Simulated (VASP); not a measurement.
# As (Im-3m) in VASP: notebook

The runs below take As through single point, with PBE.

Everything below comes from runs of VASP 6.6.1. Logs are shortened: lines on timing, memory, paths and dates and some standing lists are left out, and cuts for length are marked.

**1. The cell of the first run**

Symmetry: Im-3m, No. 229, cubic system. The conventional cell has a = 3.345 Å, b = 3.345 Å, c = 3.345 Å, α = 90.00°, β = 90.00°, γ = 90.00°. Within 3.8 Å of As (site symmetry m-3m) lie 14 As at 2.90 to 3.35 Å.

**2. Single point, PBE (volume scaled by 0.98)**

INCAR

```
SYSTEM = As
PREC     = Accurate       ! precision mode
ENCUT    = 520            ! plane-wave cutoff, eV
EDIFF    = 1E-7           ! SCF threshold, eV
ISMEAR   = -1             ! smearing method
SIGMA    = 0.05           ! smearing width, eV
LREAL    = .False.        ! projectors in reciprocal space
LASPH    = .True.         ! aspherical terms in the spheres
NELM     = 80             ! most SCF steps
ALGO     = Normal         ! electronic algorithm
ISIF     = 2              ! what is computed and relaxed
LWAVE    = .False.        ! write WAVECAR
LCHARG   = .False.        ! write CHGCAR
GGA      = PE             ! functional
NBANDS   = 8              ! bands
```

KPOINTS

```
Automatic mesh
0
Gamma
  16 16 16
  0 0 0
```

POSCAR

```
As
1.0
   -1.6726808083      1.6726808083      1.6726808083
    1.6726808083     -1.6726808083      1.6726808083
    1.6726808083      1.6726808083     -1.6726808083
As
1
Direct
    0.0000000000      0.0000000000      0.0000000000
```

Potentials or basis: VASP PAW PBE potentials, release 64 (As).

Launch:

```bash
cat potpaw_PBE.64/As/POTCAR > POTCAR
mpirun -np 1 vasp_std > vasp.out
```

OUTCAR:

```text
SYSTEM = As
   PREC = Accurate
   ENCUT = 520
   EDIFF = 1E-7
   ISMEAR = -1
   LREAL = .False.
   LASPH = .True.
   NELM = 80
   ISIF = 2
   GGA = PE

 ion  position               nearest neighbor table
   1  0.000  0.000  0.000-

  LATTYP: Found a body centered cubic cell.
 ALAT       =     3.3453616166

  Lattice vectors:

 A1 = (  -1.6726808083,   1.6726808083,   1.6726808083)
 A2 = (   1.6726808083,  -1.6726808083,   1.6726808083)
 A3 = (   1.6726808083,   1.6726808083,  -1.6726808083)

Analysis of symmetry for initial positions (statically):
=====================================================================
 Subroutine PRICEL returns:
 Original cell was already a primitive cell.

 Routine SETGRP: Setting up the symmetry group for a
 body centered cubic supercell.

 Subroutine GETGRP returns: Found 48 space group operations
 (whereof 48 operations were pure point group operations)
 out of a pool of 48 trial point group operations.

The static configuration has the point symmetry O_h .

Analysis of symmetry for dynamics (positions and initial velocities):
=====================================================================
 Subroutine PRICEL returns:
 Original cell was already a primitive cell.

 Routine SETGRP: Setting up the symmetry group for a
 body centered cubic supercell.

 Subroutine GETGRP returns: Found 48 space group operations
 (whereof 48 operations were pure point group operations)
 out of a pool of 48 trial point group operations.

The dynamic configuration has the point symmetry O_h .

 Subroutine INISYM returns: Found 48 space group operations
 (whereof 48 operations are pure point group operations),
 and found     1 'primitive' translations

----------------------------------------------------------------------------------------

                                     Primitive cell

  volume of cell :      18.7197

  direct lattice vectors                    reciprocal lattice vectors
    -1.672680808  1.672680808  1.672680808     0.000000000  0.298921347  0.298921347
     1.672680808 -1.672680808  1.672680808     0.298921347  0.000000000  0.298921347
     1.672680808  1.672680808 -1.672680808     0.298921347  0.298921347  0.000000000

  length of vectors
     2.897168145  2.897168145  2.897168145     0.422738623  0.422738623  0.422738623

  position of ions in fractional coordinates (direct lattice)
     0.000000000  0.000000000  0.000000000

  ion indices of the primitive-cell ions
   primitive index   ion index
                 1           1

----------------------------------------------------------------------------------------

 KPOINTS: Automatic mesh

Automatic generation of k-mesh.
 Grid dimensions read from file:
 generate k-points for:   16   16   16

 Generating k-lattice:

  Cartesian coordinates                     Fractional coordinates (reciprocal lattice)
     0.000000000  0.018682584  0.018682584     0.062500000  0.000000000  0.000000000
     0.018682584  0.000000000  0.018682584     0.000000000  0.062500000  0.000000000
     0.018682584  0.018682584  0.000000000     0.000000000  0.000000000  0.062500000

  Length of vectors
     0.026421164  0.026421164  0.026421164

  Shift w.r.t. Gamma in fractional coordinates (k-lattice)
     0.000000000  0.000000000  0.000000000

 Subroutine IBZKPT returns following result:
 ===========================================

 Found    145 irreducible k-points:

 Following reciprocal coordinates:
            Coordinates               Weight
  0.000000  0.000000  0.000000      1.000000
  0.062500  0.000000  0.000000     12.000000
  0.125000  0.000000  0.000000     12.000000
  0.187500  0.000000  0.000000     12.000000
  0.250000  0.000000  0.000000     12.000000
  0.312500  0.000000  0.000000     12.000000
[... 16 lines left out ...]
  0.187500  0.187500  0.000000     24.000000
  0.250000  0.187500  0.000000     48.000000
 [... further k-points ...]
   k-points           NKPTS =    145   k-points in BZ     NKDIM =    145   number of bands    NBANDS=      8
   number of dos      NEDOS =    301   number of ions     NIONS =      1
   total plane-waves  NPLWV =  13824
   dimension x,y,z NGX =    24 NGY =   24 NGZ =   24
   dimension x,y,z NGXF=    48 NGYF=   48 NGZF=   48
   ions per type =               1
   NGX,Y,Z   is equivalent  to a cutoff of  13.77, 13.77, 13.77 a.u.
   NGXF,Y,Z  is equivalent  to a cutoff of  27.54, 27.54, 27.54 a.u.
 SYSTEM =  As
   PREC   = accura    normal or accurate (medium, high low for compatibility)
   ISTART =      0    job   : 0-new  1-cont  2-samecut
   ICHARG =      2    charge: 1-file 2-atom 10-const
   ISPIN  =      1    spin polarized calculation?
   LNONCOLLINEAR =      F non collinear calculations
   LSORBIT =      F    spin-orbit coupling
   LASPH  =      T    aspherical Exc in radial PAW
   ENCUT  =  520.0 eV  38.22 Ry    6.18 a.u.   5.39  5.39  5.39*2*pi/ulx,y,z
   NELM   =     80;   NELMIN=  2; NELMDL= -5     # of ELM steps
   EDIFF  = 0.1E-06   stopping-criterion for ELM
   LREAL  =      F    real-space projection
   EDIFFG = 0.1E-05   stopping-criterion for IOM
   NSW    =      0    number of steps for IOM
   IBRION =     -1    ionic relax: 0-MD 1-quasi-New 2-CG
   NFREE  =      0    steps in history (QN), initial steepest desc. (CG)
   ISIF   =      2    stress and relaxation
   ISYM   =      2    0-nonsym 1-usesym 2-fastsym
   POTIM  = 0.5000    time-step for ionic-motion
   TEBEG  =    0.0;   TEEND  =   0.0 temperature during run
   PSTRESS=    0.0 pullay stress
   NELECT =       5.0000    total number of electrons
   NUPDOWN=      -1.0000    fix difference up-down
   EMIN   =  10.00;   EMAX   =-10.00  energy-range for DOS
   EFERMI =   0.00;   METHOD = LEGACY
   ISMEAR =    -1;   SIGMA  =   0.05  broadening in eV -4-tet -1-fermi 0-gaus
   EFERMI_NEDOS =   21; number of points for ismear=-14 and -15
   IALGO  =     38    algorithm
   IMIX   =      4    mixing-type and parameters
     AMIX     =   0.40;   BMIX     =  1.00
     AMIX_MAG =   1.60;   BMIX_MAG =  1.00
  volume/ion in A,a.u.               =      18.72       126.33
  Fermi-wavevector in a.u.,A,eV,Ry     =   1.054302  1.992342 15.123597  1.111553
  Thomas-Fermi vector in A             =   2.189457
   LORBIT       =      0    0 simple, 1 ext, 2 COOP (PROOUT), +10 PAW based schemes
   GGA     = PE    functional components
   LHFCALC =     F    Hartree Fock is set to
   AEXX    =    0.0000 exact exchange contribution
   IVDW    =     0    specifies the selected vdW correction
   LEPSILON=     F    determine dielectric tensor
   LRPA    =     F    only Hartree local field effects (RPA)
 non-spin polarized calculation
  energy-cutoff  :      520.00
  volume of cell :       18.72
 maximum number of plane-waves:       531
 NGX is ok and might be reduce to    24
   NGX = 11   NGY = 11   NGZ = 11

 number of electron       5.0000000 magnetization

 Free energy of the ion-electron system (eV)
  ---------------------------------------------------
  ext. energy  EPLUGINS =         0.00000000
  ---------------------------------------------------
  free energy    TOTEN  =        -4.23252255 eV

  energy without entropy =       -4.22736966  energy(sigma->0) =       -4.22994611

 E-fermi :   6.5729     XC(G=0): -10.8476

 val. band max:        6.5485057509   @ k =   0.3125   0.1875   0.1250
 cond. band min:       6.5803139684   @ k =   0.3125   0.1250   0.0625
 fundamental gap:      0.0318082175
 Fermi energy:         6.5728791995

 k-point     1 :       0.0000    0.0000    0.0000
  band No.  band energies     occupation
      1      -8.5531      2.00000
      2      12.7017      0.00000
      3      12.7017      0.00000
      4      12.7017      0.00000
      5      19.7787      0.00000
      6      19.7787      0.00000
      7      19.7787      0.00000
      8      21.5757      0.00000

 k-point     2 :       0.0625    0.0000    0.0000
  band No.  band energies     occupation
      1      -8.4544      2.00000
      2      12.0080      0.00000
      3      12.4135      0.00000
      4      12.6398      0.00000
      5      19.2982      0.00000
      6      19.4698      0.00000
      7      20.2469      0.00000
      8      21.5911      0.00000

 k-point     3 :       0.1250    0.0000    0.0000
  band No.  band energies     occupation
      1      -8.1592      2.00000
      2      10.3511      0.00000
      3      11.7271      0.00000
      4      12.4616      0.00000
      5      18.3516      0.00000
      6      18.3693      0.00000
      7      21.4729      0.00000
      8      21.4921      0.00000

 k-point     4 :       0.1875    0.0000    0.0000
  band No.  band energies     occupation
      1      -7.6705      2.00000
      2       8.3072      0.00000
      3      10.9191      0.00000
      4      12.1925      0.00000
      5      17.1555      0.00000
      6      17.4383      0.00000
      7      21.4514      0.00000
      8      21.8807      0.00000

 k-point     5 :       0.2500    0.0000    0.0000
  band No.  band energies     occupation
      1      -6.9953      2.00000
      2       6.1824      1.99919
      3      10.1549      0.00000
      4      11.8772      0.00000
      5      16.1652      0.00000
      6      16.6327      0.00000
      7      21.6972      0.00000
      8      22.4977      0.00000
[... 177 lines left out ...]
 k-point    22 :       0.4375    0.1250    0.0000
  band No.  band energies     occupation
      1      -3.4714      2.00000
      2       0.3599      2.00000
      3       6.8880      0.00366
      4      10.0686      0.00000
      5      15.4166      0.00000
      6      17.7123      0.00000
      7      23.2282      0.00000
      8      24.1782      0.00000

 k-point    23 :       0.1875    0.1875    0.0000
  band No.  band energies     occupation
      1      -5.9608      2.00000
      2       4.8247      2.00000
      3       7.3137      0.00000
      4      10.5743      0.00000
      5      16.7135      0.00000
      6      18.1357      0.00000
      7      21.8949      0.00000
      8      23.0696      0.00000

 k-point    24 :       0.2500    0.1875    0.0000
  band No.  band energies     occupation
      1      -5.0680      2.00000
      2       3.3967      2.00000
      3       6.2428      1.99729
      4      10.1807      0.00000
      5      16.5264      0.00000
      6      18.4751      0.00000
      7      22.0487      0.00000
      8      24.3612      0.00000

 [... further k-points ...]

------------------------ aborting loop because EDIFF is reached ----------------------------------------

  FORCE on cell =-STRESS in cart. coord.  units (eV):
  Direction    XX          YY          ZZ          XY          YZ          ZX
  --------------------------------------------------------------------------------------
  -------------------------------------------------------------------------------------
  Total        0.2001929      0.2001929      0.2001929     -0.0000000     -0.0000000      0.0000000
  in kB       17.1340483     17.1340483     17.1340483     -0.0000000     -0.0000000      0.0000000
  external PRESSURE =      17.1340483 kB  Pullay stress =       0.0000000 kB

 VOLUME and BASIS-vectors are now :
 -----------------------------------------------------------------------------
  energy-cutoff  :      520.00
  volume of cell :       18.72
      direct lattice vectors                 reciprocal lattice vectors
    -1.672680808  1.672680808  1.672680808     0.000000000  0.298921347  0.298921347
     1.672680808 -1.672680808  1.672680808     0.298921347  0.000000000  0.298921347
     1.672680808  1.672680808 -1.672680808     0.298921347  0.298921347  0.000000000

 POSITION                                       TOTAL-FORCE (eV/Angst)
 -----------------------------------------------------------------------------------
      0.00000      0.00000      0.00000         0.000000      0.000000     -0.000000
 -----------------------------------------------------------------------------------
    total drift:                                0.000000     -0.000000      0.000000

  FREE ENERGIE OF THE ION-ELECTRON SYSTEM (eV)
  ---------------------------------------------------
  free  energy   TOTEN  =        -4.2325225532 eV

  energy  without entropy=       -4.2273696606  energy(sigma->0) =       -4.22994611
```

It took 15 s on 1 thread of Intel Xeon 8259CL, shared host; peak memory 0.15 GiB.

What came out:

```yaml
Free_energy: -4.2325 eV
Pressure: 1.7 GPa
```

Levels at points of the mesh, in eV from the Fermi level:
| k point | band 1 | band 2 | band 3 | band 4 | band 5 | band 6 |
| --- | --- | --- | --- | --- | --- | --- |
| (0.00, 0.00, 0.00) | -15.13 | 6.13 | 6.13 | 6.13 | 13.21 | 13.21 |
| (0.50, 0.00, 0.00) | -10.27 | -6.52 | 2.07 | 4.52 | 7.88 | 8.58 |
| (0.50, 0.50, 0.50) | -6.49 | -2.18 | -2.18 | -2.18 | 3.73 | 3.73 |

**3. Single point, PBE (volume scaled by 1.02)**

INCAR

```
PREC = Accurate ; ENCUT = 520
EDIFF = 1E-6 ; ISMEAR = -1
SIGMA = 0.05 ; LREAL = False
LASPH = True ; NELM = 80
ALGO = Normal ; ISIF = 2
LWAVE = False ; LCHARG = False
GGA = PE ; NBANDS = 8
```

KPOINTS

```
Automatic mesh
0
Gamma
  16 16 16
```

POSCAR

```
As
1.0
   -1.6951355791      1.6951355791      1.6951355791
    1.6951355791     -1.6951355791      1.6951355791
    1.6951355791      1.6951355791     -1.6951355791
As
1
Direct
    0.0000000000      0.0000000000      0.0000000000
```

Potentials or basis: VASP PAW PBE potentials, release 64 (As).

Launch:

```bash
cat potpaw_PBE.64/As/POTCAR > POTCAR
mpirun -np 1 vasp_std > vasp.out
```

Run time: 17 s. Hardware: 1 thread of Intel Xeon 8259CL, shared host; peak memory 0.15 GiB.

The run converged. Its results:

| Item | Value |
| --- | --- |
| Free energy | -4.2330 eV |
| Pressure | -1.5 GPa |

Levels at points of the mesh, in eV from the Fermi level:
```csv
k point,band 1,band 2,band 3,band 4,band 5
"(0.00, 0.00, 0.00)",-14.77,5.80,5.80,5.80,13.02
"(0.50, 0.00, 0.00)",-10.19,-6.24,1.97,4.33,7.72
"(0.50, 0.50, 0.50)",-6.70,-2.08,-2.08,-2.08,3.84
```

**4. Single point, PBE (volume scaled by 1.04)**

INCAR

```
SYSTEM = As
PREC = Accurate ; ENCUT = 520
EDIFF = 1E-6 ; ISMEAR = -1
SIGMA = 0.05 ; LREAL = .False.
LASPH = .True. ; NELM = 100
ALGO = Normal ; ISIF = 2
LWAVE = .False. ; LCHARG = .False.
GGA = PE ; NBANDS = 8
```

KPOINTS

```
Automatic mesh
0
Gamma
  16 16 16
  0 0 0
```

POSCAR

```
As
1.0
   -1.7061432614      1.7061432614      1.7061432614
    1.7061432614     -1.7061432614      1.7061432614
    1.7061432614      1.7061432614     -1.7061432614
As
1
Direct
    0.0000000000      0.0000000000      0.0000000000
```

Potentials or basis: VASP PAW PBE potentials, release 64 (As).

Launch:

```bash
cat potpaw_PBE.64/As/POTCAR > POTCAR
mpirun -np 1 vasp_std > vasp.out
```

OUTCAR:

```text
SYSTEM = As
   PREC = Accurate
   ENCUT = 520
   EDIFF = 1E-6
   ISMEAR = -1
   LREAL = .False.
   LASPH = .True.
   NELM = 100
   ISIF = 2
   GGA = PE

 ion  position               nearest neighbor table
   1  0.000  0.000  0.000-

  LATTYP: Found a body centered cubic cell.
 ALAT       =     3.4122865228

  Lattice vectors:

 A1 = (  -1.7061432614,   1.7061432614,   1.7061432614)
 A2 = (   1.7061432614,  -1.7061432614,   1.7061432614)
[... 443 lines left out ...]
      8      23.0784      0.00000

 [... further k-points ...]

------------------------ aborting loop because EDIFF is reached ----------------------------------------

  FORCE on cell =-STRESS in cart. coord.  units (eV):
  Direction    XX          YY          ZZ          XY          YZ          ZX
  --------------------------------------------------------------------------------------
  -------------------------------------------------------------------------------------
  Total       -0.3574599     -0.3574599     -0.3574599      0.0000000     -0.0000000      0.0000000
  in kB      -28.8291255    -28.8291255    -28.8291255      0.0000000     -0.0000000      0.0000000
  external PRESSURE =     -28.8291255 kB  Pullay stress =       0.0000000 kB

 VOLUME and BASIS-vectors are now :
 -----------------------------------------------------------------------------
  energy-cutoff  :      520.00
  volume of cell :       19.87
      direct lattice vectors                 reciprocal lattice vectors
    -1.706143261  1.706143261  1.706143261     0.000000000  0.293058626  0.293058626
     1.706143261 -1.706143261  1.706143261     0.293058626  0.000000000  0.293058626
     1.706143261  1.706143261 -1.706143261     0.293058626  0.293058626  0.000000000

 POSITION                                       TOTAL-FORCE (eV/Angst)
 -----------------------------------------------------------------------------------
      0.00000      0.00000      0.00000         0.000000     -0.000000      0.000000
 -----------------------------------------------------------------------------------
    total drift:                                0.000000     -0.000000     -0.000000

  FREE ENERGIE OF THE ION-ELECTRON SYSTEM (eV)
  ---------------------------------------------------
  free  energy   TOTEN  =        -4.2277700977 eV

  energy  without entropy=       -4.2234233437  energy(sigma->0) =       -4.22559672
```

OSZICAR:

```text
N       E                     dE             d eps       ncg     rms          rms(c)
DAV:   1     0.238873389862E+01    0.23887E+01   -0.22157E+03  2320   0.477E+02
DAV:   2    -0.416800722393E+01   -0.65567E+01   -0.63474E+01  3232   0.496E+01
DAV:   3    -0.423101436093E+01   -0.63007E-01   -0.62829E-01  2656   0.518E+00
DAV:   4    -0.423105804645E+01   -0.43686E-04   -0.43686E-04  3632   0.162E-01
DAV:   5    -0.423105805393E+01   -0.74829E-08   -0.77855E-08  2704   0.134E-03    0.173E+00
DAV:   6    -0.422859135115E+01    0.24667E-02   -0.26733E-03  2736   0.268E-01    0.101E+00
DAV:   7    -0.422774326011E+01    0.84809E-03   -0.50251E-03  2672   0.369E-01    0.489E-02
DAV:   8    -0.422777002556E+01   -0.26765E-04   -0.64760E-05  2928   0.584E-02    0.563E-03
DAV:   9    -0.422777009769E+01   -0.72127E-07   -0.37534E-07  3240   0.490E-03
   1 F= -.42277701E+01 E0= -.42255967E+01  d E =-.434675E-02
```

It took 16 s on 1 thread of Intel Xeon 8259CL, shared host; peak memory 0.15 GiB.

Results:

- Free energy: -4.2278 eV
- Pressure: -2.9 GPa

**5. Overview**

```csv
cell,gap on the mesh (eV),pressure (GPa)
"a = 2.897 Å, angles 109.5°, 1 atom",none,1.7
"a = 2.936 Å, angles 109.5°, 1 atom",none,-1.5
"a = 2.955 Å, angles 109.5°, 1 atom",none,-2.9
```

Alike in all rows: task single point; level PBE; potentials or basis VASP PAW PBE potentials, release 64 (As); no spin polarisation; k mesh 16 × 16 × 16; cutoff (eV) 520; smearing fermi-dirac 0.05 eV.

Total energies depend on the potentials used, so only differences within one code and one set of settings carry meaning.
